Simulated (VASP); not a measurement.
# ZnS (F-43m) in VASP: relaxation of cell and atoms with PBEsol

Aim: the relaxation of cell and atoms of ZnS with PBEsol.

Everything below comes from runs of VASP 6.6.1. Logs are shortened: lines on timing, memory, paths and dates and some standing lists are left out, and cuts for length are marked.

### 1 The cell of the first run

It takes space group F-43m (No. 216, cubic). The conventional cell has a = 5.404 Å, b = 5.404 Å, c = 5.404 Å, α = 90.00°, β = 90.00°, γ = 90.00°. Within 3.1 Å of Zn (site symmetry -43m) lie 4 S at 2.34 Å. S (site symmetry -43m) has 4 Zn at 2.34 Å within 3.1 Å.

### 2 Relaxation of cell and atoms, PBEsol

INCAR reads:

```
SYSTEM = ZnS
ALGO     = Normal         ! electronic algorithm
EDIFF    = 1E-6           ! SCF threshold, eV
EDIFFG   = -0.002         ! ionic threshold
ENCUT    = 600            ! plane-wave cutoff, eV
GGA      = PS             ! functional
IBRION   = 2              ! ionic algorithm
ISIF     = 3              ! what is computed and relaxed
ISMEAR   = -1             ! smearing method
LASPH    = .True.         ! aspherical terms in the spheres
LCHARG   = .False.        ! write CHGCAR
LREAL    = .False.        ! projectors in reciprocal space
LWAVE    = .False.        ! write WAVECAR
NELM     = 100            ! most SCF steps
NSW      = 100            ! ionic steps
PREC     = Accurate       ! precision mode
SIGMA    = 0.08           ! smearing width, eV
```

KPOINTS reads:

```
k-points
0
Gamma
  16 16 16
  0 0 0
```

POSCAR reads:

```
ZnS
1.0
    0.0000000000      2.7020000000      2.7020000000
    2.7020000000      0.0000000000      2.7020000000
    2.7020000000      2.7020000000      0.0000000000
Zn S
1 1
Direct
    0.7500000000      0.7500000000      0.7500000000
    0.0000000000      0.0000000000      0.0000000000
```

Potentials or basis: VASP PAW PBE potentials, release 64 (Zn, S).

Launch:

```
cat potpaw_PBE.64/Zn/POTCAR potpaw_PBE.64/S/POTCAR > POTCAR
mpirun -np 1 vasp_std > vasp.out
```

OUTCAR:

```text
SYSTEM = ZnS
   EDIFF = 1E-6
   EDIFFG = -0.002
   ENCUT = 600
   GGA = PS
   IBRION = 2
   ISIF = 3
   ISMEAR = -1
   LASPH = .True.
   LREAL = .False.
   NELM = 100
   NSW = 100
   PREC = Accurate

 ion  position               nearest neighbor table
   1  0.750  0.750  0.750-   2 2.34   2 2.34   2 2.34   2 2.34
   2  0.000  0.000  0.000-   1 2.34   1 2.34   1 2.34   1 2.34

  LATTYP: Found a face centered cubic cell.
 ALAT       =     5.4040000000

  Lattice vectors:

 A1 = (   0.0000000000,   2.7020000000,   2.7020000000)
 A2 = (   2.7020000000,   0.0000000000,   2.7020000000)
 A3 = (   2.7020000000,   2.7020000000,   0.0000000000)

Analysis of symmetry for initial positions (statically):
=====================================================================
 Subroutine PRICEL returns:
 Original cell was already a primitive cell.

 Routine SETGRP: Setting up the symmetry group for a
 face centered cubic supercell.

 Subroutine GETGRP returns: Found 24 space group operations
 (whereof 24 operations were pure point group operations)
 out of a pool of 48 trial point group operations.

The static configuration has the point symmetry T_d .

Analysis of symmetry for dynamics (positions and initial velocities):
=====================================================================
 Subroutine PRICEL returns:
 Original cell was already a primitive cell.

 Routine SETGRP: Setting up the symmetry group for a
 face centered cubic supercell.

 Subroutine GETGRP returns: Found 24 space group operations
 (whereof 24 operations were pure point group operations)
 out of a pool of 48 trial point group operations.

The dynamic configuration has the point symmetry T_d .

 Subroutine INISYM returns: Found 24 space group operations
 (whereof 24 operations are pure point group operations),
 and found     1 'primitive' translations

----------------------------------------------------------------------------------------

                                     Primitive cell

  volume of cell :      39.4535

  direct lattice vectors                    reciprocal lattice vectors
     0.000000000  2.702000000  2.702000000    -0.185048113  0.185048113  0.185048113
     2.702000000  0.000000000  2.702000000     0.185048113 -0.185048113  0.185048113
     2.702000000  2.702000000  0.000000000     0.185048113  0.185048113 -0.185048113

  length of vectors
     3.821205046  3.821205046  3.821205046     0.320512733  0.320512733  0.320512733

  position of ions in fractional coordinates (direct lattice)
     0.750000000  0.750000000  0.750000000
     0.000000000  0.000000000  0.000000000

  ion indices of the primitive-cell ions
   primitive index   ion index
                 1           1
                 2           2

----------------------------------------------------------------------------------------

 KPOINTS: k-points

Automatic generation of k-mesh.
 Grid dimensions read from file:
 generate k-points for:   16   16   16

 Generating k-lattice:

  Cartesian coordinates                     Fractional coordinates (reciprocal lattice)
    -0.011565507  0.011565507  0.011565507     0.062500000  0.000000000  0.000000000
     0.011565507 -0.011565507  0.011565507     0.000000000  0.062500000  0.000000000
     0.011565507  0.011565507 -0.011565507     0.000000000  0.000000000  0.062500000

  Length of vectors
     0.020032046  0.020032046  0.020032046

  Shift w.r.t. Gamma in fractional coordinates (k-lattice)
     0.000000000  0.000000000  0.000000000

 Subroutine IBZKPT returns following result:
 ===========================================

 Found    145 irreducible k-points:

 Following reciprocal coordinates:
            Coordinates               Weight
  0.000000  0.000000  0.000000      1.000000
  0.062500  0.000000  0.000000      8.000000
  0.125000  0.000000  0.000000      8.000000
  0.187500  0.000000  0.000000      8.000000
  0.250000  0.000000  0.000000      8.000000
  0.312500  0.000000  0.000000      8.000000
[... 16 lines left out ...]
 -0.125000  0.062500  0.000000     24.000000
 -0.062500  0.062500  0.000000     12.000000
 [... further k-points ...]
   k-points           NKPTS =    145   k-points in BZ     NKDIM =    145   number of bands    NBANDS=     13
   number of dos      NEDOS =    301   number of ions     NIONS =      2
   total plane-waves  NPLWV =  32768
   dimension x,y,z NGX =    32 NGY =   32 NGZ =   32
   dimension x,y,z NGXF=    64 NGYF=   64 NGZF=   64
   ions per type =               1   1
   NGX,Y,Z   is equivalent  to a cutoff of  13.92, 13.92, 13.92 a.u.
   NGXF,Y,Z  is equivalent  to a cutoff of  27.84, 27.84, 27.84 a.u.
 SYSTEM =  ZnS
   PREC   = accura    normal or accurate (medium, high low for compatibility)
   ISTART =      0    job   : 0-new  1-cont  2-samecut
   ICHARG =      2    charge: 1-file 2-atom 10-const
   ISPIN  =      1    spin polarized calculation?
   LNONCOLLINEAR =      F non collinear calculations
   LSORBIT =      F    spin-orbit coupling
   LASPH  =      T    aspherical Exc in radial PAW
   ENCUT  =  600.0 eV  44.10 Ry    6.64 a.u.   7.63  7.63  7.63*2*pi/ulx,y,z
   NELM   =    100;   NELMIN=  2; NELMDL= -5     # of ELM steps
   EDIFF  = 0.1E-05   stopping-criterion for ELM
   LREAL  =      F    real-space projection
   EDIFFG = -.2E-02   stopping-criterion for IOM
   NSW    =    100    number of steps for IOM
   IBRION =      2    ionic relax: 0-MD 1-quasi-New 2-CG
   NFREE  =      1    steps in history (QN), initial steepest desc. (CG)
   ISIF   =      3    stress and relaxation
   ISYM   =      2    0-nonsym 1-usesym 2-fastsym
   POTIM  = 0.5000    time-step for ionic-motion
   TEBEG  =    0.0;   TEEND  =   0.0 temperature during run
   PSTRESS=    0.0 pullay stress
   NELECT =      18.0000    total number of electrons
   NUPDOWN=      -1.0000    fix difference up-down
   EMIN   =  10.00;   EMAX   =-10.00  energy-range for DOS
   EFERMI =   0.00;   METHOD = LEGACY
   ISMEAR =    -1;   SIGMA  =   0.08  broadening in eV -4-tet -1-fermi 0-gaus
   EFERMI_NEDOS =   21; number of points for ismear=-14 and -15
   IALGO  =     38    algorithm
   IMIX   =      4    mixing-type and parameters
     AMIX     =   0.40;   BMIX     =  1.00
     AMIX_MAG =   1.60;   BMIX_MAG =  1.00
  volume/ion in A,a.u.               =      19.73       133.12
  Fermi-wavevector in a.u.,A,eV,Ry     =   1.260290  2.381602 21.610537  1.588330
  Thomas-Fermi vector in A             =   2.393807
   LORBIT       =      0    0 simple, 1 ext, 2 COOP (PROOUT), +10 PAW based schemes
   GGA     = PS    functional components
   LHFCALC =     F    Hartree Fock is set to
   AEXX    =    0.0000 exact exchange contribution
   IVDW    =     0    specifies the selected vdW correction
   LEPSILON=     F    determine dielectric tensor
   LRPA    =     F    only Hartree local field effects (RPA)
 conjugate gradient relaxation of ions
 non-spin polarized calculation
  energy-cutoff  :      600.00
  volume of cell :       39.45
 maximum number of plane-waves:      1363
   NGX = 15   NGY = 15   NGZ = 15

--------------------------------------- Ionic step        1  -------------------------------------------

 number of electron      17.9999998 magnetization

 Free energy of the ion-electron system (eV)
  ---------------------------------------------------
  ext. energy  EPLUGINS =         0.00000000
  ---------------------------------------------------
  free energy    TOTEN  =        -7.58398644 eV

  energy without entropy =       -7.58398641  energy(sigma->0) =       -7.58398643

------------------------ aborting loop because EDIFF is reached ----------------------------------------

  FORCE on cell =-STRESS in cart. coord.  units (eV):
  Direction    XX          YY          ZZ          XY          YZ          ZX
  --------------------------------------------------------------------------------------
  -------------------------------------------------------------------------------------
  Total       -0.4262696     -0.4262696     -0.4262696      0.0000000     -0.0000000      0.0000000
  in kB      -17.3104741    -17.3104741    -17.3104741      0.0000000     -0.0000000      0.0000000
  external PRESSURE =     -17.3104741 kB  Pullay stress =       0.0000000 kB
[... 165 lines left out ...]
  energy  without entropy=       -7.5893291245  energy(sigma->0) =       -7.58932913

--------------------------------------- Ionic step        6  -------------------------------------------

 number of electron      17.9999989 magnetization

 Free energy of the ion-electron system (eV)
  ---------------------------------------------------
  ext. energy  EPLUGINS =         0.00000000
  ---------------------------------------------------
  free energy    TOTEN  =        -7.58933584 eV

  energy without entropy =       -7.58933582  energy(sigma->0) =       -7.58933583

 E-fermi :   3.4115     XC(G=0):  -9.9606

 val. band max:        2.2351393898   @ k =   0.0000   0.0000   0.0000
 cond. band min:       4.3156266235   @ k =   0.0000   0.0000   0.0000
 fundamental gap:      2.0804872337
 Fermi energy:         3.4114644692

 k-point     1 :       0.0000    0.0000    0.0000
  band No.  band energies     occupation
      1     -11.0877      2.00000
      2      -4.2342      2.00000
      3      -4.2342      2.00000
      4      -4.2342      2.00000
      5      -3.7067      2.00000
      6      -3.7067      2.00000
      7       2.2351      2.00000
      8       2.2351      2.00000
      9       2.2351      2.00000
     10       4.3156      0.00002
     11       8.5262      0.00000
     12       8.5262      0.00000
     13       8.5262      0.00000
[... 353 lines left out ...]
 k-point    24 :      -0.0625    0.0625    0.0000
  band No.  band energies     occupation
      1     -11.0044      2.00000
      2      -4.2393      2.00000
      3      -4.2210      2.00000
      4      -4.2145      2.00000
      5      -3.7122      2.00000
      6      -3.7042      2.00000
      7       1.4439      2.00000
      8       1.9921      2.00000
      9       2.1861      2.00000
     10       4.9900      0.00000
     11       8.3499      0.00000
     12       8.6487      0.00000
     13       8.8520      0.00000

 [... further k-points ...]
[... 5 lines left out ...]
  --------------------------------------------------------------------------------------
  -------------------------------------------------------------------------------------
  Total        0.0016794      0.0016794      0.0016794      0.0000000      0.0000000      0.0000000
  in kB        0.0698224      0.0698224      0.0698224      0.0000000      0.0000000      0.0000000
  external PRESSURE =       0.0698224 kB  Pullay stress =       0.0000000 kB
[... 17 lines left out ...]
  FREE ENERGIE OF THE ION-ELECTRON SYSTEM (eV)
  ---------------------------------------------------
  free  energy   TOTEN  =        -7.5893358422 eV

  energy  without entropy=       -7.5893358245  energy(sigma->0) =       -7.58933583

 reached required accuracy - stopping structural energy minimisation
```

Run time: 7.5 min. Hardware: 1 thread of Oxide Virtual Turin-like, shared host; peak memory 0.22 GiB.

Results:

```
Free energy                           : -7.5893 eV
Relaxed volume                        : 19.27 Å³/atom
Relaxed cell                          : a = 3.791 Å, b = 3.791 Å, c = 3.791 Å, α = 60.00°, β = 60.00°, γ = 60.00°
Space group after relaxing (to 0.1 Å) : F-43m (No. 216)
Energy gained by relaxing             : 2.7 meV/atom
Ionic steps                           : 6
Pressure after relaxing               : 0.0 GPa
Band gap on the k mesh                : 2.08 eV
```

Step by step:
```csv
step,energy change (eV),largest force (eV/Å),pressure (GPa),volume (Å³)
1,0.0000,0.0000,-1.73,39.45
2,-0.0049,0.0000,0.60,38.25
3,-0.0054,0.0000,-0.03,38.51
4,-0.0053,0.0000,0.09,38.49
5,-0.0053,0.0000,-0.04,38.55
6,-0.0053,0.0000,0.01,38.54
```

Final structure:
```
Zn S
1.0
     0.00000    2.68088    2.68088
     2.68088    0.00000    2.68088
     2.68088    2.68088    0.00000
Zn S
1 1
Direct
  0.75000 0.75000 0.75000
  0.00000 0.00000 0.00000
```

Caveat: the PAW data sets were made with another functional, which shifts forces and pressure a little.
